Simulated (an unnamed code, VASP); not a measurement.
One calculation of C, two programs

```xyz
1
Lattice="2.3929 0.0000 0.0000 -1.1964 2.0723 0.0000 0.0000 0.0000 2.2358" Properties=species:S:1:pos:R:3 pbc="T T T"
C     0.0000    0.0000    0.0000
```

Alike in both runs: task relaxation of cell and atoms; functional PBEsol; k mesh 9 × 9 × 8; occupations gaussian, width 0.1 eV; no spin polarisation.

|  | VASP | unnamed code |
| --- | --- | --- |
| version | VASP 6.6.1 | unnamed code |
| potentials or method | VASP PAW PBE potentials, release 64 (C), cutoff 600 eV | scalar-relativistic, plane waves, PAW |
| valence electrons in the cell | 4 | 4 |

The unnamed code gave:

- gap on the k mesh at the Fermi level, each at its own relaxed structure (eV): none
- relaxed volume (Å³/atom): 5.45
- relaxed cell length with the largest relative difference (Å): 1.997

What did VASP give for the same quantities?

gap on the k mesh at the Fermi level, each at its own relaxed structure (eV): none; relaxed volume (Å³/atom): 5.47; relaxed cell length with the largest relative difference (Å): 2.000.

VASP's potentials were made for PBE, not for PBEsol. A gap of «none» marks a metal or a gap that the smearing closes.

Noted on VASP's run: the volume moved by over 15 %.
